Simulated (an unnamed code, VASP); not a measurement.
## W4C: VASP beside the unnamed code

File INCAR:

```
SYSTEM = W4C
PREC     = Accurate       ! precision mode
ENCUT    = 520            ! plane-wave cutoff, eV
EDIFF    = 1E-6           ! SCF threshold, eV
ISMEAR   = 0              ! smearing method
SIGMA    = 0.1            ! smearing width, eV
LREAL    = .FALSE.        ! projectors in reciprocal space
LASPH    = .TRUE.         ! aspherical terms in the spheres
NELM     = 150            ! most SCF steps
ALGO     = Normal         ! electronic algorithm
ISIF     = 2              ! what is computed and relaxed
LWAVE    = .FALSE.        ! write WAVECAR
LCHARG   = .FALSE.        ! write CHGCAR
ISPIN    = 2              ! spin polarisation
MAGMOM   = 0 0 0 0 2      ! initial moments
LORBIT   = 11             ! projections on sites
LMAXMIX  = 4              ! l up to which the mixer works
LDIPOL   = .TRUE.       
IDIPOL   = 3            
DIPOL    = 0.5 0.5 0.340
GGA      = PE             ! functional
NBANDS   = 42             ! bands
```

Contents of KPOINTS:

```
Automatic mesh
0
G
  9 7 1
  0 0 0
```

File POSCAR:

```
W4C
1.0
    2.8547213223      0.0000000000      0.0000000000
    0.0000000000      4.0371856108      0.0000000000
    0.0000000000      0.0000000000     20.9570327682
W C
4 1
Direct
    0.5000000000      0.5000000000      0.1908667150
    0.0000000000      0.0000000000      0.2589756250
    0.5000000000      0.5000000000      0.3262417340
    0.0000000000      0.0000000000      0.3796831763
    0.1666666667      0.0000000000      0.5433513844
```

Input for the unnamed code:

```yaml
crystal:
  lattice:
    - [2.8547213223, 0.0, 0.0]
    - [0.0, 4.0371856108, 0.0]
    - [0.0, 0.0, 20.9570327682]
  atoms:
    - { symbol: W, position: [0.5, 0.5, 0.190866715] }
    - { symbol: W, position: [0.0, 0.0, 0.258975625] }
    - { symbol: W, position: [0.5, 0.5, 0.326241734] }
    - { symbol: W, position: [0.0, 0.0, 0.3796831763] }
    - { symbol: C, position: [0.1666666667, 0.0, 0.5433513844], spin: 2.0 }
basis:
  ecutwfc: 420
kpoints:
  mp_grid: { grid: [9, 7, 1] }
hamiltonian:
  xc: pbe
  pseudopotentials: { kind: paw, paw: { folder: soft_1 } }
scf:
  occupations: { method: gaussian, width: 0.1 }
output:
  forces: true
  eigenvalues: true
  populations: true
magnetization:
  spin_polarized: true
efield:
  axis: 3
  dipole_correction: true
  ramp_width: 0.04
```

Alike in both runs: task single point; functional PBE; k mesh 9 × 7 × 1; occupations gaussian, width 0.1 eV; collinear spin.

|  | VASP | unnamed code |
| --- | --- | --- |
| version | VASP 6.6.1 | unnamed code |
| potentials or method | VASP PAW PBE potentials, release 64 (W_sv, C) | scalar-relativistic, plane waves, PAW |
| plane-wave cutoff (eV) | 520 | 420 |
| valence electrons in the cell | 60 | 60 |

VASP gave:

```
gap on the k mesh at the Fermi level (eV)                     : none
rms of the force components (eV/Å)                            : 0.987
net moment per atom (μB)                                      : 0.36
size of the moment on the site where the two differ most (μB) : 0.77
```

Estimate the unnamed code's values.

gap on the k mesh at the Fermi level (eV): none; rms of the force components (eV/Å): 0.977; net moment per atom (μB): 0.36; size of the moment on the site where the two differ most (μB): 1.29.

Site moments also hang on the region over which each program counts them. Atom by atom the forces differ by 0.021 eV/Å (rms over components). A gap of «none» marks a metal or a gap that the smearing closes.

Spin-orbit coupling is off throughout.

How long it took:

- unnamed code: 77 s of wall time on 1 thread of an Arm Neoverse V1, started by `dft run input.yaml --threads 1 --pin off --max-ram 3072MiB --backend cpu --events-out ev --progress --plain --runs-dir out`.

Each run was timed once on a host shared with other jobs, which can slow it. A time includes anything else that the run computed. The unnamed code was a development build.
